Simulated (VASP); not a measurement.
# Zr (Pm-3m) in VASP: a series of runs

The runs below take Zr through single point, with r2SCAN.

All numbers are computed with VASP 6.6.1; they aren't measurements. Logs are shortened: lines on timing, memory, paths and dates and some standing lists are left out, and cuts for length are marked.

## Step 1: The cell of the first run

The structure is cubic, space group Pm-3m (No. 221). The conventional cell has a = 2.979 Å, b = 2.979 Å, c = 2.979 Å, α = 90.00°, β = 90.00°, γ = 90.00°. Zr (site symmetry m-3m) has 6 Zr at 2.98 Å within 3.9 Å.

This isn't the form of Zr at room conditions, which is hcp.

## Step 2: Single point, r2SCAN, collinear spin (26.44 Å³/atom)

The input, POSCAR:

```
Zr
1.0
    2.9792591192      0.0000000000      0.0000000000
    0.0000000000      2.9792591192      0.0000000000
    0.0000000000      0.0000000000      2.9792591192
Zr
1
Direct
    0.0000000000      0.0000000000      0.0000000000
```

The input, INCAR.step1:

```
PREC = Accurate
ENCUT = 550
ISMEAR = -1
SIGMA = 0.05
LREAL = False
LASPH = True
NELM = 200
ISPIN = 2
MAGMOM = -0.057
LMAXMIX = 4
NBANDS = 16
GGA = PE
ALGO = Normal
EDIFF = 1E-5
LWAVE = True
LCHARG = False
GGA_COMPAT = False
```

The input, INCAR.step2:

```
PREC = Accurate
ENCUT = 550
EDIFF = 1E-6
ISMEAR = -1
SIGMA = 0.05
LREAL = False
LASPH = True
NELM = 200
ALGO = Normal
ISIF = 2
LWAVE = False
LCHARG = False
ISPIN = 2
MAGMOM = -0.057
LORBIT = 11
LMAXMIX = 4
METAGGA = R2SCAN
LMIXTAU = True
NBANDS = 16
ISTART = 1
GGA_COMPAT = False
```

The input, KPOINTS:

```
regular mesh
0
Gamma
  18 18 18
```

Potentials or basis: VASP PAW PBE potentials, release 64 (Zr_sv).

Started as:

```console
> cat potpaw_PBE.64/Zr_sv/POTCAR > POTCAR
> cp INCAR.step1 INCAR
> mpirun -np 1 vasp_std > vasp.out
> cp INCAR.step2 INCAR
> mpirun -np 1 vasp_std > vasp.out
```

OUTCAR:

```text
PREC = Accurate
   ENCUT = 550
   EDIFF = 1E-6
   ISMEAR = -1
   LREAL = False
   LASPH = True
   NELM = 200
   ISIF = 2
   ISPIN = 2
   LORBIT = 11
   METAGGA = R2SCAN
   ISTART = 1

 ion  position               nearest neighbor table
   1  0.000  0.000  0.000-

  LATTYP: Found a simple cubic cell.
 ALAT       =     2.9792591192

  Lattice vectors:

 A1 = (   2.9792591192,   0.0000000000,   0.0000000000)
 A2 = (   0.0000000000,   2.9792591192,   0.0000000000)
 A3 = (   0.0000000000,   0.0000000000,   2.9792591192)

Analysis of symmetry for initial positions (statically):
=====================================================================
 Subroutine PRICEL returns:
 Original cell was already a primitive cell.

 Routine SETGRP: Setting up the symmetry group for a
 simple cubic supercell.

 Subroutine GETGRP returns: Found 48 space group operations
 (whereof 48 operations were pure point group operations)
 out of a pool of 48 trial point group operations.

The static configuration has the point symmetry O_h .

Analysis of symmetry for dynamics (positions and initial velocities):
=====================================================================
 Subroutine PRICEL returns:
 Original cell was already a primitive cell.

 Routine SETGRP: Setting up the symmetry group for a
 simple cubic supercell.

 Subroutine GETGRP returns: Found 48 space group operations
 (whereof 48 operations were pure point group operations)
 out of a pool of 48 trial point group operations.

The dynamic configuration has the point symmetry O_h .

Analysis of structural, dynamic, and magnetic symmetry:
=====================================================================
 Subroutine PRICEL returns:
 Original cell was already a primitive cell.

 Routine SETGRP: Setting up the symmetry group for a
 simple cubic supercell.

 Subroutine GETGRP returns: Found 48 space group operations
 (whereof 48 operations were pure point group operations)
 out of a pool of 48 trial point group operations.

The overall configuration has the point symmetry O_h .

 Subroutine INISYM returns: Found 48 space group operations
 (whereof 48 operations are pure point group operations),
 and found     1 'primitive' translations

----------------------------------------------------------------------------------------

                                     Primitive cell

  volume of cell :      26.4439

  direct lattice vectors                    reciprocal lattice vectors
     2.979259119  0.000000000  0.000000000     0.335653919  0.000000000  0.000000000
     0.000000000  2.979259119  0.000000000     0.000000000  0.335653919  0.000000000
     0.000000000  0.000000000  2.979259119     0.000000000  0.000000000  0.335653919

  length of vectors
     2.979259119  2.979259119  2.979259119     0.335653919  0.335653919  0.335653919

  position of ions in fractional coordinates (direct lattice)
     0.000000000  0.000000000  0.000000000

  ion indices of the primitive-cell ions
   primitive index   ion index
                 1           1

----------------------------------------------------------------------------------------

 KPOINTS: regular mesh

Automatic generation of k-mesh.
 Grid dimensions read from file:
 generate k-points for:   18   18   18

 Generating k-lattice:

  Cartesian coordinates                     Fractional coordinates (reciprocal lattice)
     0.018647440  0.000000000  0.000000000     0.055555556  0.000000000  0.000000000
     0.000000000  0.018647440  0.000000000     0.000000000  0.055555556  0.000000000
     0.000000000  0.000000000  0.018647440     0.000000000  0.000000000  0.055555556

  Length of vectors
     0.018647440  0.018647440  0.018647440

  Shift w.r.t. Gamma in fractional coordinates (k-lattice)
     0.000000000  0.000000000  0.000000000

 Subroutine IBZKPT returns following result:
 ===========================================

 Found    220 irreducible k-points:

 Following reciprocal coordinates:
            Coordinates               Weight
  0.000000  0.000000  0.000000      1.000000
  0.055556  0.000000  0.000000      6.000000
  0.111111  0.000000  0.000000      6.000000
  0.166667  0.000000  0.000000      6.000000
  0.222222  0.000000  0.000000      6.000000
  0.277778  0.000000  0.000000      6.000000
[... 16 lines left out ...]
  0.277778  0.111111  0.000000     24.000000
  0.333333  0.111111  0.000000     24.000000
 [... further k-points ...]
   k-points           NKPTS =    220   k-points in BZ     NKDIM =    220   number of bands    NBANDS=     16
   number of dos      NEDOS =    301   number of ions     NIONS =      1
   total plane-waves  NPLWV =  13824
   dimension x,y,z NGX =    24 NGY =   24 NGZ =   24
   dimension x,y,z NGXF=    48 NGYF=   48 NGZF=   48
   ions per type =               1
   NGX,Y,Z   is equivalent  to a cutoff of  13.39, 13.39, 13.39 a.u.
   NGXF,Y,Z  is equivalent  to a cutoff of  26.78, 26.78, 26.78 a.u.
 SYSTEM =  unknown system
[... 37 lines left out ...]
   IVDW    =     0    specifies the selected vdW correction
   LEPSILON=     F    determine dielectric tensor
   LRPA    =     F    only Hartree local field effects (RPA)
 spin polarized calculation
  energy-cutoff  :      550.00
  volume of cell :       26.44
 maximum number of plane-waves:       804
 NGX is ok and might be reduce to    24

 number of electron      12.0000001 magnetization      -0.0011483

 Free energy of the ion-electron system (eV)
  ---------------------------------------------------
  ext. energy  EPLUGINS =         0.00000000
  ---------------------------------------------------
  free energy    TOTEN  =       -21.76497618 eV

  energy without entropy =      -21.74804962  energy(sigma->0) =      -21.75651290

 E-fermi :   7.3549     XC(G=0): -11.2440

 val. band max:        7.3536904142   @ k =   0.3889   0.1111   0.0556
 cond. band min:       7.3585647670   @ k =   0.3889   0.3333   0.2778
 fundamental gap:      0.0048743528
 Fermi energy:         7.3549154510

 spin component 1

 k-point     1 :       0.0000    0.0000    0.0000
  band No.  band energies     occupation
      1     -43.0683      1.00000
      2     -19.8787      1.00000
      3     -19.8787      1.00000
      4     -19.8787      1.00000
      5       2.1040      1.00000
      6       5.7105      1.00000
[... 8 lines left out ...]
     15      27.0331      0.00000
     16      27.0331      0.00000

 k-point     2 :       0.0556    0.0000    0.0000
  band No.  band energies     occupation
      1     -43.0648      1.00000
      2     -19.9127      1.00000
      3     -19.8759      1.00000
      4     -19.8759      1.00000
      5       2.1810      1.00000
      6       5.7322      1.00000
[... 8 lines left out ...]
     15      26.2169      0.00000
     16      27.3149      0.00000
[... 387 lines left out ...]
      5       3.9469      1.00000
      6       6.3934      1.00000
[... 8 lines left out ...]
     15      27.5707      0.00000
     16      29.3195      0.00000

 k-point    24 :       0.3333    0.1111    0.0000
  band No.  band energies     occupation
      1     -42.9648      1.00000
      2     -20.6650      1.00000
      3     -19.9344      1.00000
      4     -19.7990      1.00000
      5       4.4578      1.00000
      6       6.5368      1.00000
[... 8 lines left out ...]
     15      26.6344      0.00000
     16      29.6176      0.00000

 [... further k-points ...]

 spin component 2

 k-point     1 :       0.0000    0.0000    0.0000
  band No.  band energies     occupation
      1     -43.0689      1.00000
      2     -19.8792      1.00000
      3     -19.8792      1.00000
      4     -19.8792      1.00000
      5       2.1032      1.00000
      6       5.7087      1.00000
[... 8 lines left out ...]
     15      27.0323      0.00000
     16      27.0323      0.00000

 k-point     2 :       0.0556    0.0000    0.0000
  band No.  band energies     occupation
      1     -43.0653      1.00000
      2     -19.9133      1.00000
      3     -19.8765      1.00000
      4     -19.8765      1.00000
      5       2.1802      1.00000
      6       5.7304      1.00000
[... 8 lines left out ...]
     15      26.2160      0.00000
     16      27.3141      0.00000
[... 387 lines left out ...]
      5       3.9460      1.00000
      6       6.3916      1.00000
[... 8 lines left out ...]
     15      27.5697      0.00000
     16      29.3186      0.00000

 k-point    24 :       0.3333    0.1111    0.0000
  band No.  band energies     occupation
      1     -42.9654      1.00000
      2     -20.6656      1.00000
      3     -19.9349      1.00000
      4     -19.7995      1.00000
      5       4.4568      1.00000
      6       6.5350      1.00000
[... 8 lines left out ...]
     15      26.6332      0.00000
     16      29.6169      0.00000

 [... further k-points ...]

------------------------ aborting loop because EDIFF is reached ----------------------------------------

  FORCE on cell =-STRESS in cart. coord.  units (eV):
  Direction    XX          YY          ZZ          XY          YZ          ZX
  --------------------------------------------------------------------------------------
  -------------------------------------------------------------------------------------
  Total       -0.7454119     -0.7454119     -0.7454119      0.0000000      0.0000000      0.0000000
  in kB      -45.1629278    -45.1629278    -45.1629278      0.0000000      0.0000000      0.0000000
  external PRESSURE =     -45.1629278 kB  Pullay stress =       0.0000000 kB

 VOLUME and BASIS-vectors are now :
 -----------------------------------------------------------------------------
  energy-cutoff  :      550.00
  volume of cell :       26.44
      direct lattice vectors                 reciprocal lattice vectors
     2.979259119  0.000000000  0.000000000     0.335653919  0.000000000  0.000000000
     0.000000000  2.979259119  0.000000000     0.000000000  0.335653919  0.000000000
     0.000000000  0.000000000  2.979259119     0.000000000  0.000000000  0.335653919

 POSITION                                       TOTAL-FORCE (eV/Angst)
 -----------------------------------------------------------------------------------
      0.00000      0.00000      0.00000         0.000000      0.000000      0.000000
 -----------------------------------------------------------------------------------
    total drift:                                0.000000     -0.000000     -0.000000

  FREE ENERGIE OF THE ION-ELECTRON SYSTEM (eV)
  ---------------------------------------------------
  free  energy   TOTEN  =       -21.7649761798 eV

  energy  without entropy=      -21.7480496243  energy(sigma->0) =      -21.75651290

 total charge

# of ion       s       p       d       tot
------------------------------------------
    1        2.224   5.922   1.734   9.880

 magnetization (x)

# of ion       s       p       d       tot
------------------------------------------
    1       -0.000  -0.000  -0.001  -0.001
```

Wall time 6.8 min (1 thread of Oxide Virtual Turin-like, shared host); peak memory 0.23 GiB.

What came out:

```
Free energy                                           : -21.7650 eV
Pressure                                              : -4.5 GPa
Band gap on the k mesh                                : zero (filled and empty bands overlap)
Net moment                                            : 0.00 μB per cell
Valence electrons inside the program's atomic spheres : Zr 9.88
```

Levels at points of the mesh, in eV from the Fermi level:
Spin up:
| k point | band 4 | band 5 | band 6 | band 7 | band 8 | band 9 |
| --- | --- | --- | --- | --- | --- | --- |
| (0.00, 0.00, 0.00) | -27.23 | -5.25 | -1.64 | -1.64 | 5.54 | 5.54 |
| (0.50, 0.00, 0.00) | -27.14 | -2.09 | -0.83 | 0.10 | 2.70 | 2.70 |
| (0.50, 0.50, 0.00) | -27.05 | -2.81 | -0.32 | 3.31 | 3.31 | 4.76 |
| (0.50, 0.50, 0.50) | -28.00 | -1.26 | -1.26 | -1.26 | 6.77 | 7.37 |
Spin down:
```csv
k point,band 3,band 4,band 5,band 6,band 7,band 8,band 9,band 10
"(0.00, 0.00, 0.00)",-27.23,-27.23,-5.25,-1.65,-1.65,5.54,5.54,5.54
"(0.50, 0.00, 0.00)",-27.14,-27.14,-2.09,-0.83,0.10,2.70,2.70,5.82
"(0.50, 0.50, 0.00)",-28.14,-27.05,-2.81,-0.33,3.31,3.31,4.76,4.76
"(0.50, 0.50, 0.50)",-28.00,-28.00,-1.27,-1.27,-1.27,6.77,7.37,7.37
```

Caveat: the cell stands under tension; the PAW data sets were made with another functional, which shifts forces and pressure a little.

## Step 3: Single point, r2SCAN, collinear spin (27.46 Å³/atom)

This run uses another cell than the first one, of 27.46 Å³/atom.

The input, POSCAR:

```
Zr
1.0
    3.0169752639      0.0000000000      0.0000000000
    0.0000000000      3.0169752639      0.0000000000
    0.0000000000      0.0000000000      3.0169752639
Zr
1
Direct
    0.0000000000      0.0000000000      0.0000000000
```

The input, INCAR.step1:

```
PREC     = Accurate       # precision mode
ENCUT    = 550            # plane-wave cutoff, eV
ISMEAR   = -1             # smearing method
SIGMA    = 0.05           # smearing width, eV
LREAL    = False          # projectors in reciprocal space
LASPH    = True           # aspherical terms in the spheres
NELM     = 200            # most SCF steps
ISPIN    = 2              # spin polarisation
MAGMOM   = -0.057         # initial moments
LMAXMIX  = 4              # l up to which the mixer works
NBANDS   = 16             # bands
GGA      = PE             # functional
ALGO     = Normal         # electronic algorithm
EDIFF    = 1E-5           # SCF threshold, eV
LWAVE    = True           # write WAVECAR
LCHARG   = False          # write CHGCAR
GGA_COMPAT= False
```

The input, INCAR.step2:

```
PREC     = Accurate       # precision mode
ENCUT    = 550            # plane-wave cutoff, eV
EDIFF    = 1E-6           # SCF threshold, eV
ISMEAR   = -1             # smearing method
SIGMA    = 0.05           # smearing width, eV
LREAL    = False          # projectors in reciprocal space
LASPH    = True           # aspherical terms in the spheres
NELM     = 200            # most SCF steps
ALGO     = Normal         # electronic algorithm
ISIF     = 2              # what is computed and relaxed
LWAVE    = False          # write WAVECAR
LCHARG   = False          # write CHGCAR
ISPIN    = 2              # spin polarisation
MAGMOM   = -0.057         # initial moments
LORBIT   = 11             # projections on sites
LMAXMIX  = 4              # l up to which the mixer works
METAGGA  = R2SCAN         # meta-GGA
LMIXTAU  = True         
NBANDS   = 16             # bands
ISTART   = 1            
GGA_COMPAT= False
```

The input, KPOINTS:

```
Automatic mesh
0
Gamma
  18 18 18
```

Potentials or basis: VASP PAW PBE potentials, release 64 (Zr_sv).

Started as:

```console
> cat potpaw_PBE.64/Zr_sv/POTCAR > POTCAR
> cp INCAR.step1 INCAR
> mpirun -np 1 vasp_std > vasp.out
> cp INCAR.step2 INCAR
> mpirun -np 1 vasp_std > vasp.out
```

Run time: 6.8 min. Hardware: 1 thread of Oxide Virtual Turin-like, shared host; peak memory 0.24 GiB.

The run converged. Its results:

- Free energy: -21.7309 eV
- Pressure: -6.3 GPa
- Band gap on the k mesh: zero (filled and empty bands overlap)
- Net moment: 0.00 μB per cell
- Valence electrons inside the program's atomic spheres: Zr 9.84

Levels at points of the mesh, in eV from the Fermi level:
Spin up:
```
           k point  band 2  band 3  band 4  band 5  band 6  band 7  band 8  band 9  band 10  band 11
(0.00, 0.00, 0.00)  -27.34  -27.34  -27.34   -5.18   -1.56   -1.56    5.33    5.33     5.33    12.77
(0.50, 0.00, 0.00)  -28.28  -27.25  -27.25   -2.09   -0.78    0.05    2.64    2.64     5.59     8.51
(0.50, 0.50, 0.00)  -28.15  -28.15  -27.18   -2.63   -0.34    3.22    3.22    4.55     4.55     6.88
(0.50, 0.50, 0.50)  -28.03  -28.03  -28.03   -1.15   -1.15   -1.15    6.79    7.05     7.05     9.86
```
Spin down:
```
           k point  band 3  band 4  band 5  band 6  band 7  band 8  band 9  band 10
(0.00, 0.00, 0.00)  -27.34  -27.34   -5.18   -1.56   -1.56    5.33    5.33     5.33
(0.50, 0.00, 0.00)  -27.26  -27.26   -2.09   -0.78    0.05    2.64    2.64     5.59
(0.50, 0.50, 0.00)  -28.15  -27.18   -2.63   -0.34    3.22    3.22    4.55     4.55
(0.50, 0.50, 0.50)  -28.03  -28.03   -1.15   -1.15   -1.15    6.79    7.05     7.05
```

Caveat: the cell stands under tension; the PAW data sets were made with another functional, which shifts forces and pressure a little.

## Step 4: Single point, r2SCAN, collinear spin (28.48 Å³/atom)

This run uses another cell than the first one, of 28.48 Å³/atom.

The input, POSCAR:

```
Zr
1.0
    3.0537712716      0.0000000000      0.0000000000
    0.0000000000      3.0537712716      0.0000000000
    0.0000000000      0.0000000000      3.0537712716
Zr
1
Direct
    0.0000000000      0.0000000000      0.0000000000
```

INCAR.step1 is that of step 3.

INCAR.step2: that of step 3 with these lines changed.

```diff
@@ -11,3 +11,3 @@
 LWAVE    = False          # write WAVECAR
-LCHARG   = False          # write CHGCAR
+LCHARG   = True           # write CHGCAR
 ISPIN    = 2              # spin polarisation
@@ -18,2 +18,4 @@
 LMIXTAU  = True         
+LELF     = True           # ELF
+LVHAR    = True         
 NBANDS   = 16             # bands
```

KPOINTS is that of step 3.

Started as:

```console
> cat potpaw_PBE.64/Zr_sv/POTCAR > POTCAR
> cp INCAR.step1 INCAR
> mpirun -np 1 vasp_std > vasp.out
> cp INCAR.step2 INCAR
> mpirun -np 1 vasp_std > vasp.out
```

Wall time 6.1 min (1 thread of Oxide Virtual Turin-like, shared host); peak memory 0.24 GiB.

Results (log left out):

| Property | Result |
| --- | --- |
| Free energy | -21.6867 eV |
| Pressure | -7.7 GPa |
| Band gap on the k mesh | zero (filled and empty bands overlap) |
| Net moment | 0.00 μB per cell |
| Valence electrons inside the program's atomic spheres | Zr 9.80 |

Levels at points of the mesh, in eV from the Fermi level:
Spin up:
```tsv
k point	band 3	band 4	band 5	band 6	band 7	band 8	band 9	band 10
(0.00, 0.00, 0.00)	-27.44	-27.44	-5.11	-1.48	-1.48	5.13	5.13	5.13
(0.50, 0.00, 0.00)	-27.36	-27.36	-2.08	-0.74	0.00	2.58	2.58	5.38
(0.50, 0.50, 0.00)	-28.17	-27.29	-2.47	-0.36	3.13	3.13	4.36	4.36
(0.50, 0.50, 0.50)	-28.06	-28.06	-1.05	-1.05	-1.05	6.75	6.75	6.80
```
Spin down:
```
           k point  band 4  band 5  band 6  band 7  band 8  band 9
(0.00, 0.00, 0.00)  -27.44   -5.11   -1.48   -1.48    5.13    5.13
(0.50, 0.00, 0.00)  -27.36   -2.08   -0.74    0.00    2.58    2.58
(0.50, 0.50, 0.00)  -27.29   -2.47   -0.36    3.13    3.13    4.36
(0.50, 0.50, 0.50)  -28.06   -1.05   -1.05   -1.05    6.75    6.75
```

Caveat: the cell stands under tension; the PAW data sets were made with another functional, which shifts forces and pressure a little.

## Step 5: Summary

```csv
cell,gap on the mesh (eV),pressure (GPa),moment (μB)
"a = 2.979 Å, 1 atom",none,-4.5,0.00
"a = 3.017 Å, 1 atom",none,-6.3,0.00
"a = 3.054 Å, 1 atom",none,-7.7,0.00
```

Alike in all rows: task single point; level r2SCAN; potentials or basis VASP PAW PBE potentials, release 64 (Zr_sv); spin collinear; k mesh 18 × 18 × 18; cutoff (eV) 550; smearing fermi-dirac 0.05 eV.

Caveats: the cell stands under tension; the PAW data sets were made with another functional, which shifts forces and pressure a little.

Absolute energies hang on the potentials; compare differences alone.
